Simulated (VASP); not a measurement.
# ScGa2AsP2 (P4/mmm) in VASP: notebook

Runs on ScGa2AsP2. Level: PBE. Tasks: single point.

Everything below comes from runs of VASP 6.6.1. Logs are shortened: lines on timing, memory, paths and dates and some standing lists are left out, and cuts for length are marked.

## 1. The cell of the first run

The structure is tetragonal, space group P4/mmm (No. 123). Conventional cell: a = 5.074 Å, b = 5.074 Å, c = 5.050 Å, α = 90.00°, β = 90.00°, γ = 90.00°. Sc (site symmetry 4/mmm) has 2 Ga at 2.52 Å within 3.3 Å. Ga (site symmetry 4/mmm) has 2 Sc at 2.52 Å and 4 P at 2.54 Å within 3.3 Å. Within 3.3 Å of Ga (site symmetry 4/mmm) lie 2 As at 2.52 Å. P (site symmetry mmm) has 2 Ga at 2.54 Å and 2 As at 2.54 Å within 3.3 Å. Within 3.3 Å of As (site symmetry 4/mmm) lie 2 Ga at 2.52 Å and 4 P at 2.54 Å.

The cell was generated, and may not be a known phase.

## 2. Single point, PBE

Contents of INCAR:

```
PREC = Accurate ; ENCUT = 520
EDIFF = 1E-7 ; ISMEAR = 0
SIGMA = 0.1 ; LREAL = False
LASPH = True ; NELM = 80
ALGO = Normal ; ISIF = 2
LWAVE = False ; LCHARG = False
GGA = PE ; NBANDS = 35
```

Contents of KPOINTS:

```
regular mesh
0
Gamma
  4 4 2
```

Contents of POSCAR:

```
ScGa2AsP2
1.0
    5.0737295955      0.0000000000      0.0000000000
    0.0000000000      5.0737295955      0.0000000000
    0.0000000000      0.0000000000      5.0498956233
Sc Ga P As
1 2 2 1
Direct
    0.0000000000      0.0000000000      0.0000000000
    0.0000000000      0.0000000000      0.5000000000
    0.5000000000      0.5000000000      0.0000000000
    0.0000000000      0.5000000000      0.5000000000
    0.5000000000      0.0000000000      0.5000000000
    0.5000000000      0.5000000000      0.5000000000
```

Potentials or basis: VASP PAW PBE potentials, release 64 (Sc_sv, Ga_d, P, As).

Started as:

```sh
> cat potpaw_PBE.64/Sc_sv/POTCAR potpaw_PBE.64/Ga_d/POTCAR potpaw_PBE.64/P/POTCAR potpaw_PBE.64/As/POTCAR > POTCAR
> mpirun -np 1 vasp_std > vasp.out
```

OUTCAR:

```text
PREC = Accurate
   ENCUT = 520
   EDIFF = 1E-7
   ISMEAR = 0
   LREAL = False
   LASPH = True
   NELM = 80
   ISIF = 2
   GGA = PE

 ion  position               nearest neighbor table
   1  0.000  0.000  0.000-   2 2.52   2 2.52
   2  0.000  0.000  0.500-   1 2.52   1 2.52   5 2.54   4 2.54   4 2.54   5 2.54
   3  0.500  0.500  0.000-   6 2.52   6 2.52
   4  0.000  0.500  0.500-   2 2.54   6 2.54   2 2.54   6 2.54
   5  0.500  0.000  0.500-   2 2.54   6 2.54   6 2.54   2 2.54
   6  0.500  0.500  0.500-   3 2.52   3 2.52   5 2.54   4 2.54   5 2.54   4 2.54

  LATTYP: Found a simple tetragonal cell.
 ALAT       =     5.0737295955
 C/A-ratio  =     0.9953024749

  Lattice vectors:

 A1 = (   5.0737295955,   0.0000000000,   0.0000000000)
 A2 = (   0.0000000000,   5.0737295955,   0.0000000000)
 A3 = (   0.0000000000,   0.0000000000,   5.0498956233)

Analysis of symmetry for initial positions (statically):
=====================================================================
 Subroutine PRICEL returns:
 Original cell was already a primitive cell.

 Routine SETGRP: Setting up the symmetry group for a
 simple tetragonal supercell.

 Subroutine GETGRP returns: Found 16 space group operations
 (whereof 16 operations were pure point group operations)
 out of a pool of 16 trial point group operations.

The static configuration has the point symmetry D_4h.

Analysis of symmetry for dynamics (positions and initial velocities):
=====================================================================
 Subroutine PRICEL returns:
 Original cell was already a primitive cell.

 Routine SETGRP: Setting up the symmetry group for a
 simple tetragonal supercell.

 Subroutine GETGRP returns: Found 16 space group operations
 (whereof 16 operations were pure point group operations)
 out of a pool of 16 trial point group operations.

The dynamic configuration has the point symmetry D_4h.

 Subroutine INISYM returns: Found 16 space group operations
 (whereof 16 operations are pure point group operations),
 and found     1 'primitive' translations

----------------------------------------------------------------------------------------

                                     Primitive cell

  volume of cell :     129.9981

  direct lattice vectors                    reciprocal lattice vectors
     5.073729595  0.000000000  0.000000000     0.197093673  0.000000000  0.000000000
     0.000000000  5.073729595  0.000000000     0.000000000  0.197093673  0.000000000
     0.000000000  0.000000000  5.049895623     0.000000000  0.000000000  0.198023895

  length of vectors
     5.073729595  5.073729595  5.049895623     0.197093673  0.197093673  0.198023895

  position of ions in fractional coordinates (direct lattice)
     0.000000000  0.000000000  0.000000000
     0.000000000  0.000000000  0.500000000
     0.500000000  0.500000000  0.000000000
     0.000000000  0.500000000  0.500000000
     0.500000000  0.000000000  0.500000000
     0.500000000  0.500000000  0.500000000

  ion indices of the primitive-cell ions
   primitive index   ion index
                 1           1
                 2           2
                 3           3
                 4           4
                 5           5
                 6           6

----------------------------------------------------------------------------------------

 KPOINTS: regular mesh

Automatic generation of k-mesh.
 Grid dimensions read from file:
 generate k-points for:    4    4    2

 Generating k-lattice:

  Cartesian coordinates                     Fractional coordinates (reciprocal lattice)
     0.049273418  0.000000000  0.000000000     0.250000000  0.000000000  0.000000000
     0.000000000  0.049273418  0.000000000     0.000000000  0.250000000  0.000000000
     0.000000000  0.000000000  0.099011947     0.000000000  0.000000000  0.500000000

  Length of vectors
     0.049273418  0.049273418  0.099011947

  Shift w.r.t. Gamma in fractional coordinates (k-lattice)
     0.000000000  0.000000000  0.000000000

 Subroutine IBZKPT returns following result:
 ===========================================

 Found     12 irreducible k-points:

 Following reciprocal coordinates:
            Coordinates               Weight
  0.000000  0.000000  0.000000      1.000000
  0.250000  0.000000  0.000000      4.000000
  0.500000  0.000000  0.000000      2.000000
  0.250000  0.250000  0.000000      4.000000
  0.500000  0.250000  0.000000      4.000000
  0.500000  0.500000  0.000000      1.000000
  0.000000  0.000000  0.500000      1.000000
  0.250000  0.000000  0.500000      4.000000
  0.500000  0.000000  0.500000      2.000000
  0.250000  0.250000  0.500000      4.000000
  0.500000  0.250000  0.500000      4.000000
  0.500000  0.500000  0.500000      1.000000
   k-points           NKPTS =     12   k-points in BZ     NKDIM =     12   number of bands    NBANDS=     35
   number of dos      NEDOS =    301   number of ions     NIONS =      6
   total plane-waves  NPLWV =  64000
   dimension x,y,z NGX =    40 NGY =   40 NGZ =   40
   dimension x,y,z NGXF=    80 NGYF=   80 NGZF=   80
   ions per type =               1   2   2   1
   NGX,Y,Z   is equivalent  to a cutoff of  13.11, 13.11, 13.17 a.u.
   NGXF,Y,Z  is equivalent  to a cutoff of  26.21, 26.21, 26.34 a.u.
 SYSTEM =  unknown system
   PREC   = accura    normal or accurate (medium, high low for compatibility)
   ISTART =      0    job   : 0-new  1-cont  2-samecut
   ICHARG =      2    charge: 1-file 2-atom 10-const
   ISPIN  =      1    spin polarized calculation?
   LNONCOLLINEAR =      F non collinear calculations
   LSORBIT =      F    spin-orbit coupling
   LASPH  =      T    aspherical Exc in radial PAW
   ENCUT  =  520.0 eV  38.22 Ry    6.18 a.u.   9.43  9.43  9.39*2*pi/ulx,y,z
   NELM   =     80;   NELMIN=  2; NELMDL= -5     # of ELM steps
   EDIFF  = 0.1E-06   stopping-criterion for ELM
   LREAL  =      F    real-space projection
   EDIFFG = 0.1E-05   stopping-criterion for IOM
   NSW    =      0    number of steps for IOM
   IBRION =     -1    ionic relax: 0-MD 1-quasi-New 2-CG
   NFREE  =      0    steps in history (QN), initial steepest desc. (CG)
   ISIF   =      2    stress and relaxation
   ISYM   =      2    0-nonsym 1-usesym 2-fastsym
   POTIM  = 0.5000    time-step for ionic-motion
   TEBEG  =    0.0;   TEEND  =   0.0 temperature during run
   PSTRESS=    0.0 pullay stress
   NELECT =      52.0000    total number of electrons
   NUPDOWN=      -1.0000    fix difference up-down
   EMIN   =  10.00;   EMAX   =-10.00  energy-range for DOS
   EFERMI =   0.00;   METHOD = LEGACY
   ISMEAR =     0;   SIGMA  =   0.10  broadening in eV -4-tet -1-fermi 0-gaus
   EFERMI_NEDOS =   21; number of points for ismear=-14 and -15
   IALGO  =     38    algorithm
   IMIX   =      4    mixing-type and parameters
     AMIX     =   0.40;   BMIX     =  1.00
     AMIX_MAG =   1.60;   BMIX_MAG =  1.00
  volume/ion in A,a.u.               =      21.67       146.21
  Fermi-wavevector in a.u.,A,eV,Ry     =   1.206230  2.279445 19.796365  1.454992
  Thomas-Fermi vector in A             =   2.341904
   LORBIT       =      0    0 simple, 1 ext, 2 COOP (PROOUT), +10 PAW based schemes
   GGA     = PE    functional components
   LHFCALC =     F    Hartree Fock is set to
   AEXX    =    0.0000 exact exchange contribution
   IVDW    =     0    specifies the selected vdW correction
   LEPSILON=     F    determine dielectric tensor
   LRPA    =     F    only Hartree local field effects (RPA)
 non-spin polarized calculation
 Gauss-broadening in eV      SIGMA  =   0.10
  energy-cutoff  :      520.00
  volume of cell :      130.00
 maximum number of plane-waves:      3524
 NGX is ok and might be reduce to    40

 number of electron      52.0000044 magnetization

 Free energy of the ion-electron system (eV)
  ---------------------------------------------------
  ext. energy  EPLUGINS =         0.00000000
  ---------------------------------------------------
  free energy    TOTEN  =       -25.32243024 eV

  energy without entropy =      -25.28767311  energy(sigma->0) =      -25.30505168

 E-fermi :   4.8100     XC(G=0):  -9.8807

 val. band max:        4.7998571953   @ k =   0.5000   0.2500   0.0000
 cond. band min:       4.9087482636   @ k =   0.2500   0.2500   0.5000
 fundamental gap:      0.1088910683
 Fermi energy:         4.8100464350

 k-point     1 :       0.0000    0.0000    0.0000
  band No.  band energies     occupation
      1     -45.4928      2.00000
      2     -24.2117      2.00000
      3     -24.2117      2.00000
      4     -23.9825      2.00000
      5     -10.5184      2.00000
      6     -10.3672      2.00000
[... 27 lines left out ...]
     34       8.7347      0.00000
     35       8.9557      0.00000

 k-point     2 :       0.2500    0.0000    0.0000
  band No.  band energies     occupation
      1     -45.4928      2.00000
      2     -24.2123      2.00000
      3     -24.2117      2.00000
      4     -23.9825      2.00000
      5     -10.5087      2.00000
      6     -10.3672      2.00000
[... 27 lines left out ...]
     34       8.0982      0.00000
     35       8.7457      0.00000

 k-point     3 :       0.5000    0.0000    0.0000
  band No.  band energies     occupation
      1     -45.4928      2.00000
      2     -24.2128      2.00000
      3     -24.2116      2.00000
      4     -23.9824      2.00000
      5     -10.4999      2.00000
      6     -10.3671      2.00000
[... 27 lines left out ...]
     34       8.5235      0.00000
     35       9.1480      0.00000

 k-point     4 :       0.2500    0.2500    0.0000
  band No.  band energies     occupation
      1     -45.4928      2.00000
      2     -24.2122      2.00000
      3     -24.2122      2.00000
      4     -23.9824      2.00000
      5     -10.5020      2.00000
      6     -10.3674      2.00000
[... 27 lines left out ...]
     34       8.1844      0.00000
     35       8.5198      0.00000

 k-point     5 :       0.5000    0.2500    0.0000
  band No.  band energies     occupation
      1     -45.4928      2.00000
      2     -24.2128      2.00000
      3     -24.2122      2.00000
      4     -23.9824      2.00000
      5     -10.4958      2.00000
      6     -10.3677      2.00000
[... 27 lines left out ...]
     34       7.0067      0.00000
     35       8.4153      0.00000

 k-point     6 :       0.5000    0.5000    0.0000
  band No.  band energies     occupation
      1     -45.4928      2.00000
      2     -24.2127      2.00000
      3     -24.2127      2.00000
      4     -23.9823      2.00000
      5     -10.4919      2.00000
      6     -10.3683      2.00000
[... 27 lines left out ...]
     34       6.8865      0.00000
     35       6.9983      0.00000

 k-point     7 :       0.0000    0.0000    0.5000
  band No.  band energies     occupation
      1     -45.4926      2.00000
      2     -24.2119      2.00000
      3     -24.2119      2.00000
      4     -23.9963      2.00000
      5     -10.4191      2.00000
      6     -10.3671      2.00000
[... 27 lines left out ...]
     34       8.0307      0.00000
     35       8.7276      0.00000

 k-point     8 :       0.2500    0.0000    0.5000
  band No.  band energies     occupation
      1     -45.4926      2.00000
      2     -24.2124      2.00000
      3     -24.2119      2.00000
      4     -23.9962      2.00000
      5     -10.4189      2.00000
      6     -10.3671      2.00000
[... 27 lines left out ...]
     34       8.1452      0.00000
     35       8.8931      0.00000

 k-point     9 :       0.5000    0.0000    0.5000
  band No.  band energies     occupation
      1     -45.4926      2.00000
      2     -24.2130      2.00000
      3     -24.2118      2.00000
      4     -23.9961      2.00000
      5     -10.4187      2.00000
      6     -10.3671      2.00000
[... 27 lines left out ...]
     34       8.2756      0.00000
     35       8.8254      0.00000

 k-point    10 :       0.2500    0.2500    0.5000
  band No.  band energies     occupation
      1     -45.4926      2.00000
      2     -24.2124      2.00000
      3     -24.2124      2.00000
      4     -23.9961      2.00000
      5     -10.4187      2.00000
      6     -10.3673      2.00000
[... 27 lines left out ...]
     34       8.2277      0.00000
     35       8.6644      0.00000

 k-point    11 :       0.5000    0.2500    0.5000
  band No.  band energies     occupation
      1     -45.4926      2.00000
      2     -24.2129      2.00000
      3     -24.2123      2.00000
      4     -23.9960      2.00000
      5     -10.4186      2.00000
      6     -10.3676      2.00000
[... 27 lines left out ...]
     34       8.0821      0.00000
     35       8.5334      0.00000

 k-point    12 :       0.5000    0.5000    0.5000
  band No.  band energies     occupation
      1     -45.4926      2.00000
      2     -24.2129      2.00000
      3     -24.2129      2.00000
      4     -23.9960      2.00000
      5     -10.4185      2.00000
      6     -10.3680      2.00000
[... 27 lines left out ...]
     34       7.8369      0.00000
     35       7.8371      0.00000

------------------------ aborting loop because EDIFF is reached ----------------------------------------

  FORCE on cell =-STRESS in cart. coord.  units (eV):
  Direction    XX          YY          ZZ          XY          YZ          ZX
  --------------------------------------------------------------------------------------
  -------------------------------------------------------------------------------------
  Total        0.0081613      0.0081613      0.2349583      0.0000000     -0.0000000     -0.0000000
  in kB        0.1005852      0.1005852      2.8957723      0.0000000     -0.0000000     -0.0000000
  external PRESSURE =       1.0323142 kB  Pullay stress =       0.0000000 kB

 VOLUME and BASIS-vectors are now :
 -----------------------------------------------------------------------------
  energy-cutoff  :      520.00
  volume of cell :      130.00
      direct lattice vectors                 reciprocal lattice vectors
     5.073729595  0.000000000  0.000000000     0.197093673  0.000000000  0.000000000
     0.000000000  5.073729595  0.000000000     0.000000000  0.197093673  0.000000000
     0.000000000  0.000000000  5.049895623     0.000000000  0.000000000  0.198023895

 POSITION                                       TOTAL-FORCE (eV/Angst)
 -----------------------------------------------------------------------------------
      0.00000      0.00000      0.00000         0.000000      0.000000      0.000000
      0.00000      0.00000      2.52495         0.000000      0.000000      0.000000
      2.53686      2.53686      0.00000         0.000000      0.000000      0.000000
      0.00000      2.53686      2.52495         0.000000      0.000000      0.000000
      2.53686      0.00000      2.52495         0.000000      0.000000      0.000000
      2.53686      2.53686      2.52495         0.000000      0.000000      0.000000
 -----------------------------------------------------------------------------------
    total drift:                               -0.000000     -0.000000     -0.000000

  FREE ENERGIE OF THE ION-ELECTRON SYSTEM (eV)
  ---------------------------------------------------
  free  energy   TOTEN  =       -25.3224302432 eV

  energy  without entropy=      -25.2876731130  energy(sigma->0) =      -25.30505168
```

Wall time 27 s (1 thread of Intel Xeon 6975P-C (Granite Rapids), shared host); peak memory 0.27 GiB.

Results:

* Free energy: -25.3224 eV
* Pressure: 0.1 GPa
* Band gap on the k mesh: zero (bands 26 and 27 overlap by 0.46 eV)

Caveat: the k points lie up to 0.62 Å⁻¹ apart; semilocal functionals underestimate gaps, and a narrow one can read as zero.

[end of part 1 of 2]

The gap in the log of VASP goes by the Fermi energy; the results here count the filled bands.